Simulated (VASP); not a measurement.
# CsCl (Fm-3m) in VASP: further runs

The runs below take CsCl through single point, with PBE.

Program: VASP 6.6.1. These are calculated values, not measurements. Logs are shortened: lines on timing, memory, paths and dates and some standing lists are left out, and cuts for length are marked.

## 1. The cell of the first run

Symmetry: Fm-3m, No. 225, cubic system. Conventional cell: a = 7.076 Å, b = 7.076 Å, c = 7.076 Å, α = 90.00°, β = 90.00°, γ = 90.00°. Cs (site symmetry m-3m) has 6 Cl at 3.54 Å within 4.6 Å. Cl (site symmetry m-3m) has 6 Cs at 3.54 Å within 4.6 Å.

## 2. Single point, PBE

The input, INCAR:

```
  ALGO = Normal
  EDIFF = 1E-6
  ENCUT = 500
  GGA = PE
  GGA_COMPAT = F
  ISIF = 2
  ISMEAR = 1
  LASPH = T
  LCHARG = T
  LELF = T
  LREAL = F
  LVHAR = T
  LWAVE = F
  NBANDS = 15
  NELM = 120
  PREC = Accurate
  SIGMA = 0.0818
```

The input, KPOINTS:

```
k-points
0
Gamma
  5 5 5
```

The input, POSCAR:

```
CsCl
1.0
    0.0000000000      3.5379290719      3.5379290719
    3.5379290719      0.0000000000      3.5379290719
    3.5379290719      3.5379290719      0.0000000000
Cs Cl
1 1
Direct
    0.0000000000      0.0000000000      0.0000000000
    0.5000000000      0.5000000000      0.5000000000
```

Potentials or basis: VASP PAW PBE potentials, release 64 (Cs_sv, Cl).

Run with:

```sh
$ cat potpaw_PBE.64/Cs_sv/POTCAR potpaw_PBE.64/Cl/POTCAR > POTCAR
$ mpirun -np 1 vasp_std > vasp.out
```

OUTCAR:

```text
EDIFF = 1E-6
   ENCUT = 500
   GGA = PE
   ISIF = 2
   ISMEAR = 1
   LASPH = T
   LREAL = F
   NELM = 120
   PREC = Accurate

 ion  position               nearest neighbor table
   1  0.000  0.000  0.000-
   2  0.500  0.500  0.500-

  LATTYP: Found a face centered cubic cell.
 ALAT       =     7.0758581438

  Lattice vectors:

 A1 = (   0.0000000000,   3.5379290719,   3.5379290719)
 A2 = (   3.5379290719,   0.0000000000,   3.5379290719)
 A3 = (   3.5379290719,   3.5379290719,   0.0000000000)

Analysis of symmetry for initial positions (statically):
=====================================================================
 Subroutine PRICEL returns:
 Original cell was already a primitive cell.

 Routine SETGRP: Setting up the symmetry group for a
 face centered cubic supercell.

 Subroutine GETGRP returns: Found 48 space group operations
 (whereof 48 operations were pure point group operations)
 out of a pool of 48 trial point group operations.

The static configuration has the point symmetry O_h .

Analysis of symmetry for dynamics (positions and initial velocities):
=====================================================================
 Subroutine PRICEL returns:
 Original cell was already a primitive cell.

 Routine SETGRP: Setting up the symmetry group for a
 face centered cubic supercell.

 Subroutine GETGRP returns: Found 48 space group operations
 (whereof 48 operations were pure point group operations)
 out of a pool of 48 trial point group operations.

The dynamic configuration has the point symmetry O_h .

 Subroutine INISYM returns: Found 48 space group operations
 (whereof 48 operations are pure point group operations),
 and found     1 'primitive' translations

----------------------------------------------------------------------------------------

                                     Primitive cell

  volume of cell :      88.5681

  direct lattice vectors                    reciprocal lattice vectors
     0.000000000  3.537929072  3.537929072    -0.141325614  0.141325614  0.141325614
     3.537929072  0.000000000  3.537929072     0.141325614 -0.141325614  0.141325614
     3.537929072  3.537929072  0.000000000     0.141325614  0.141325614 -0.141325614

  length of vectors
     5.003387276  5.003387276  5.003387276     0.244783145  0.244783145  0.244783145

  position of ions in fractional coordinates (direct lattice)
     0.000000000  0.000000000  0.000000000
     0.500000000  0.500000000  0.500000000

  ion indices of the primitive-cell ions
   primitive index   ion index
                 1           1
                 2           2

----------------------------------------------------------------------------------------

 KPOINTS: k-points

Automatic generation of k-mesh.
 Grid dimensions read from file:
 generate k-points for:    5    5    5

 Generating k-lattice:

  Cartesian coordinates                     Fractional coordinates (reciprocal lattice)
    -0.028265123  0.028265123  0.028265123     0.200000000  0.000000000  0.000000000
     0.028265123 -0.028265123  0.028265123     0.000000000  0.200000000  0.000000000
     0.028265123  0.028265123 -0.028265123     0.000000000  0.000000000  0.200000000

  Length of vectors
     0.048956629  0.048956629  0.048956629

  Shift w.r.t. Gamma in fractional coordinates (k-lattice)
     0.000000000  0.000000000  0.000000000

 Subroutine IBZKPT returns following result:
 ===========================================

 Found     10 irreducible k-points:

 Following reciprocal coordinates:
            Coordinates               Weight
  0.000000  0.000000  0.000000      1.000000
  0.200000  0.000000  0.000000      8.000000
  0.400000  0.000000  0.000000      8.000000
  0.200000  0.200000  0.000000      6.000000
  0.400000  0.200000  0.000000     24.000000
 -0.400000  0.200000  0.000000     24.000000
 -0.200000  0.200000  0.000000     12.000000
  0.400000  0.400000  0.000000      6.000000
 -0.400000  0.400000  0.000000     12.000000
 -0.400000  0.400000  0.200000     24.000000
   k-points           NKPTS =     10   k-points in BZ     NKDIM =     10   number of bands    NBANDS=     15
   number of dos      NEDOS =    301   number of ions     NIONS =      2
   total plane-waves  NPLWV =  46656
   dimension x,y,z NGX =    36 NGY =   36 NGZ =   36
   dimension x,y,z NGXF=    72 NGYF=   72 NGZF=   72
   ions per type =               1   1
   NGX,Y,Z   is equivalent  to a cutoff of  11.96, 11.96, 11.96 a.u.
   NGXF,Y,Z  is equivalent  to a cutoff of  23.92, 23.92, 23.92 a.u.
 SYSTEM =  unknown system
   PREC   = accura    normal or accurate (medium, high low for compatibility)
   ISTART =      0    job   : 0-new  1-cont  2-samecut
   ICHARG =      2    charge: 1-file 2-atom 10-const
   ISPIN  =      1    spin polarized calculation?
   LNONCOLLINEAR =      F non collinear calculations
   LSORBIT =      F    spin-orbit coupling
   LASPH  =      T    aspherical Exc in radial PAW
   ENCUT  =  500.0 eV  36.75 Ry    6.06 a.u.   9.12  9.12  9.12*2*pi/ulx,y,z
   NELM   =    120;   NELMIN=  2; NELMDL= -5     # of ELM steps
   EDIFF  = 0.1E-05   stopping-criterion for ELM
   LREAL  =      F    real-space projection
   EDIFFG = 0.1E-04   stopping-criterion for IOM
   NSW    =      0    number of steps for IOM
   IBRION =     -1    ionic relax: 0-MD 1-quasi-New 2-CG
   NFREE  =      0    steps in history (QN), initial steepest desc. (CG)
   ISIF   =      2    stress and relaxation
   ISYM   =      2    0-nonsym 1-usesym 2-fastsym
   POTIM  = 0.5000    time-step for ionic-motion
   TEBEG  =    0.0;   TEEND  =   0.0 temperature during run
   PSTRESS=    0.0 pullay stress
   NELECT =      16.0000    total number of electrons
   NUPDOWN=      -1.0000    fix difference up-down
   EMIN   =  10.00;   EMAX   =-10.00  energy-range for DOS
   EFERMI =   0.00;   METHOD = LEGACY
   ISMEAR =     1;   SIGMA  =   0.08  broadening in eV -4-tet -1-fermi 0-gaus
   EFERMI_NEDOS =   21; number of points for ismear=-14 and -15
   IALGO  =     38    algorithm
   IMIX   =      4    mixing-type and parameters
     AMIX     =   0.40;   BMIX     =  1.00
     AMIX_MAG =   1.60;   BMIX_MAG =  1.00
  volume/ion in A,a.u.               =      44.28       298.84
  Fermi-wavevector in a.u.,A,eV,Ry     =   0.925456  1.748858 11.652962  0.856469
  Thomas-Fermi vector in A             =   2.051312
   LORBIT       =      0    0 simple, 1 ext, 2 COOP (PROOUT), +10 PAW based schemes
   GGA     = PE    functional components
   LHFCALC =     F    Hartree Fock is set to
   AEXX    =    0.0000 exact exchange contribution
   IVDW    =     0    specifies the selected vdW correction
   LEPSILON=     F    determine dielectric tensor
   LRPA    =     F    only Hartree local field effects (RPA)
 non-spin polarized calculation
 Methfessel and Paxton  Order N= 1 SIGMA  =   0.08
  energy-cutoff  :      500.00
  volume of cell :       88.57
 maximum number of plane-waves:      2258
   NGX = 19   NGY = 19   NGZ = 19

 number of electron      16.0000001 magnetization

 Free energy of the ion-electron system (eV)
  ---------------------------------------------------
  ext. energy  EPLUGINS =         0.00000000
  ---------------------------------------------------
  free energy    TOTEN  =        -6.63441950 eV

  energy without entropy =       -6.63866106  energy(sigma->0) =       -6.63583335

 E-fermi :  -1.6435     XC(G=0):  -7.0930

 val. band max:       -1.6921633403   @ k =   0.4000   0.4000   0.0000
 cond. band min:       3.1470817466   @ k =   0.0000   0.0000   0.0000
 fundamental gap:      4.8392450869
 Fermi energy:        -1.6434746287

 k-point     1 :       0.0000    0.0000    0.0000
  band No.  band energies     occupation
      1     -20.6951      2.00000
      2     -13.5438      2.00000
      3      -7.4163      2.00000
      4      -7.4163      2.00000
      5      -7.4163      2.00000
      6      -1.6942      1.85722
      7      -1.6942      1.85722
      8      -1.6942      1.85722
      9       3.1471      0.00000
     10       5.3261      0.00000
     11       5.3261      0.00000
     12       5.3261      0.00000
     13       6.2175      0.00000
     14       6.2175      0.00000
     15       9.0769      0.00000

 k-point     2 :       0.2000    0.0000    0.0000
  band No.  band energies     occupation
      1     -20.6852      2.00000
      2     -13.5609      2.00000
      3      -7.4538      2.00000
      4      -7.4207      2.00000
      5      -7.4207      2.00000
      6      -1.9278      2.00001
      7      -1.8099      2.01425
      8      -1.8099      2.01425
      9       3.9132      0.00000
     10       5.2021      0.00000
     11       5.7409      0.00000
     12       5.7409      0.00000
     13       6.7374      0.00000
     14       6.7374      0.00000
     15      10.2591      0.00000

 k-point     3 :       0.4000    0.0000    0.0000
  band No.  band energies     occupation
      1     -20.6691      2.00000
      2     -13.5885      2.00000
      3      -7.5141      2.00000
      4      -7.4276      2.00000
      5      -7.4276      2.00000
      6      -2.2383      2.00000
      7      -1.9850      2.00000
      8      -1.9850      2.00000
      9       5.0824      0.00000
     10       5.6962      0.00000
     11       6.6946      0.00000
     12       6.6946      0.00000
     13       8.0216      0.00000
     14       8.0216      0.00000
     15       9.6628      0.00000
[... 91 lines left out ...]
 k-point     9 :      -0.4000    0.4000    0.0000
  band No.  band energies     occupation
      1     -20.6592      2.00000
      2     -13.5567      2.00000
      3      -7.7446      2.00000
      4      -7.5528      2.00000
      5      -7.5296      2.00000
      6      -1.8565      2.00144
      7      -1.7927      2.02708
      8      -1.7205      2.03586
      9       4.2912      0.00000
     10       6.0547      0.00000
     11       6.4379      0.00000
     12       7.5888      0.00000
     13       7.6276      0.00000
     14       7.9574      0.00000
     15       9.4180      0.00000

 k-point    10 :      -0.4000    0.4000    0.2000
  band No.  band energies     occupation
      1     -20.6608      2.00000
      2     -13.5655      2.00000
      3      -7.6497      2.00000
      4      -7.6249      2.00000
      5      -7.4518      2.00000
      6      -2.0383      2.00000
      7      -1.8336      2.00491
      8      -1.7189      2.03001
      9       4.7932      0.00000
     10       5.5404      0.00000
     11       6.3394      0.00000
     12       7.7387      0.00000
     13       7.8635      0.00000
     14       8.0426      0.00000
     15       9.2366      0.00000

------------------------ aborting loop because EDIFF is reached ----------------------------------------

  FORCE on cell =-STRESS in cart. coord.  units (eV):
  Direction    XX          YY          ZZ          XY          YZ          ZX
  --------------------------------------------------------------------------------------
  -------------------------------------------------------------------------------------
  Total        0.0024861      0.0024861      0.0024861      0.0000000      0.0000000     -0.0000000
  in kB        0.0449729      0.0449729      0.0449729      0.0000000      0.0000000     -0.0000000
  external PRESSURE =       0.0449729 kB  Pullay stress =       0.0000000 kB

 VOLUME and BASIS-vectors are now :
 -----------------------------------------------------------------------------
  energy-cutoff  :      500.00
  volume of cell :       88.57
      direct lattice vectors                 reciprocal lattice vectors
     0.000000000  3.537929072  3.537929072    -0.141325614  0.141325614  0.141325614
     3.537929072  0.000000000  3.537929072     0.141325614 -0.141325614  0.141325614
     3.537929072  3.537929072  0.000000000     0.141325614  0.141325614 -0.141325614

 POSITION                                       TOTAL-FORCE (eV/Angst)
 -----------------------------------------------------------------------------------
      0.00000      0.00000      0.00000        -0.000000      0.000000      0.000000
      3.53793      3.53793      3.53793         0.000000     -0.000000     -0.000000
 -----------------------------------------------------------------------------------
    total drift:                                0.000000      0.000000      0.000000

  FREE ENERGIE OF THE ION-ELECTRON SYSTEM (eV)
  ---------------------------------------------------
  free  energy   TOTEN  =        -6.6344195001 eV

  energy  without entropy=       -6.6386610598  energy(sigma->0) =       -6.63583335
```

It took 28 s on 1 thread of Intel Xeon 8259CL, shared host; peak memory 0.17 GiB.

What came out:

| Item | Value |
| --- | --- |
| Free energy | -6.6344 eV |
| Pressure | 0.0 GPa |
| Band gap on the k mesh | 4.84 eV |

Levels at points of the mesh, in eV from the valence-band top:
```
           k point  band 5  band 6  band 7  band 8  band 9  band 10  band 11  band 12
(0.00, 0.00, 0.00)   -5.72    0.00    0.00    0.00    4.84     7.02     7.02     7.02
```

Caveat: spin-orbit coupling is left out, which moves the levels of the heavy elements.

## 3. Single point, PBE

The input, INCAR:

```
PREC = Accurate
ENCUT = 500
EDIFF = 1E-6
ISMEAR = 1
SIGMA = 0.0818
LREAL = False
LASPH = True
NELM = 120
ALGO = Normal
ISIF = 2
LWAVE = False
LCHARG = False
GGA = PE
NBANDS = 15
GGA_COMPAT = False
```

The input, KPOINTS:

```
regular mesh
0
Gamma
  5 5 5
```

The input, POSCAR:

```
CsCl
1.0
    0.0000000000      3.5379262960      3.5379262960
    3.5379262960      0.0000000000      3.5379262960
    3.5379262960      3.5379262960      0.0000000000
Cs Cl
1 1
Direct
    0.0000000000      0.0000000000      0.0000000000
    0.5000000000      0.5000000000      0.5000000000
```

Potentials or basis: VASP PAW PBE potentials, release 64 (Cs_sv, Cl).

Run with:

```sh
$ cat potpaw_PBE.64/Cs_sv/POTCAR potpaw_PBE.64/Cl/POTCAR > POTCAR
$ mpirun -np 1 vasp_std > vasp.out
```

Run time: 22 s. Hardware: 1 thread of Intel Xeon 8259CL, shared host; peak memory 0.17 GiB.

The run converged. Its results:

* Free energy: -6.6344 eV
* Pressure: 0.0 GPa
* Band gap on the k mesh: 4.84 eV

Levels at points of the mesh, in eV from the valence-band top:
| k point | band 6 | band 7 | band 8 | band 9 | band 10 | band 11 |
| --- | --- | --- | --- | --- | --- | --- |
| (0.00, 0.00, 0.00) | 0.00 | 0.00 | 0.00 | 4.84 | 7.02 | 7.02 |

Caveat: spin-orbit coupling is left out, which moves the levels of the heavy elements.

## 4. Single point, PBE

The input, INCAR:

```
SYSTEM = CsCl
  PREC = Accurate
  ENCUT = 500
  EDIFF = 1E-6
  ISMEAR = 1
  SIGMA = 0.0818
  LREAL = .FALSE.
  LASPH = .TRUE.
  NELM = 120
  ALGO = Normal
  ISIF = 2
  LWAVE = .FALSE.
  LCHARG = .FALSE.
  GGA = PE
  NBANDS = 15
  GGA_COMPAT = .FALSE.
```

The input, KPOINTS:

```
regular mesh
0
G
  6 6 6
  0 0 0
```

The input, POSCAR:

```
CsCl
1.0
    0.0000000000      3.5379263361      3.5379263361
    3.5379263361      0.0000000000      3.5379263361
    3.5379263361      3.5379263361      0.0000000000
Cs Cl
1 1
Direct
    0.0000000000      0.0000000000      0.0000000000
    0.5000000000      0.5000000000      0.5000000000
```

Run with:

```sh
$ cat potpaw_PBE.64/Cs_sv/POTCAR potpaw_PBE.64/Cl/POTCAR > POTCAR
$ mpirun -np 1 vasp_std > vasp.out
```

Run time: 35 s. Hardware: 1 thread of Intel Xeon 8259CL, shared host; peak memory 0.18 GiB.

The run converged. Its results:

```
Free energy            : -6.6344 eV
Pressure               : 0.0 GPa
Band gap on the k mesh : 4.83 eV (least direct gap 4.84 eV)
```

Levels at points of the mesh, in eV from the valence-band top:
| k point | band 5 | band 6 | band 7 | band 8 | band 9 | band 10 | band 11 | band 12 |
| --- | --- | --- | --- | --- | --- | --- | --- | --- |
| (0.00, 0.00, 0.00) | -5.73 | -0.01 | -0.01 | -0.01 | 4.83 | 7.01 | 7.01 | 7.01 |
| (0.50, 0.00, 0.00) | -5.74 | -0.60 | -0.33 | -0.33 | 6.87 | 7.70 | 8.62 | 8.62 |
| (0.50, 0.50, 0.00) | -5.88 | -0.03 | 0.00 | 0.00 | 5.53 | 7.24 | 8.87 | 9.04 |

Caveat: spin-orbit coupling is left out, which moves the levels of the heavy elements.
